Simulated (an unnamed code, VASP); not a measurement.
# BAs in VASP and in the unnamed code

```
CELL_PARAMETERS angstrom
0.00000 2.34233 2.38018
2.34233 0.00000 2.38018
2.34233 2.34233 0.00000
ATOMIC_POSITIONS crystal
B 0.00000 0.00000 0.00000
As 0.25000 0.25000 0.25000
```

Change from the starting cell: strained cell.

Alike in both runs: functional LDA; k mesh 8 × 8 × 8; occupations gaussian, width 0.02 eV; no spin polarisation.

The unnamed code relaxed the structure, and its values are those at the end. VASP's run is a single point on that final structure, the one shown.

```csv
,VASP,unnamed code
version,VASP 6.6.1,unnamed code
potentials or method,"VASP PAW LDA potentials, release 64 (B, As)","scalar-relativistic, plane waves, PAW"
plane-wave cutoff (eV),500,420
valence electrons in the cell,8,18
```

VASP gave:

- gap on the k mesh at the Fermi level (eV): 0.98
- least direct gap on the mesh (eV): 3.22
- pressure (GPa): 3.2

Q: What did the unnamed code give for the same quantities?

A: gap on the k mesh at the Fermi level (eV): 0.99; least direct gap on the mesh (eV): 3.22; pressure (GPa): 2.1.

The unnamed code warns that its potentials were made for another functional, while VASP's fit it. LDA's correlation is that of Perdew and Zunger in VASP and of Perdew and Wang (1992) in the unnamed code. VASP's potentials hold 8 valence electrons a cell and the unnamed code's 18, so a difference there can come from the potentials and not from the codes. The unnamed code's warnings: stress scf threshold loose.

Time and hardware:

|  | VASP | unnamed code |
| --- | --- | --- |
| wall time | not given | 4.5 s |
| run on | 1 core | 3 threads |
| processor | AMD EPYC 7R13 | Intel Xeon at 2.6 GHz (Ice Lake) |
| launch command | `mpirun -np 1 vasp_std > vasp.out` | `dft run input.yaml --threads 3 --pin off --max-ram 6144MiB --backend cpu --events-out ev --progress --plain --runs-dir out` |

Each time is that of a single run on a shared host, so it is rough. The unnamed code's time covers its whole relaxation. The unnamed code was a development build.
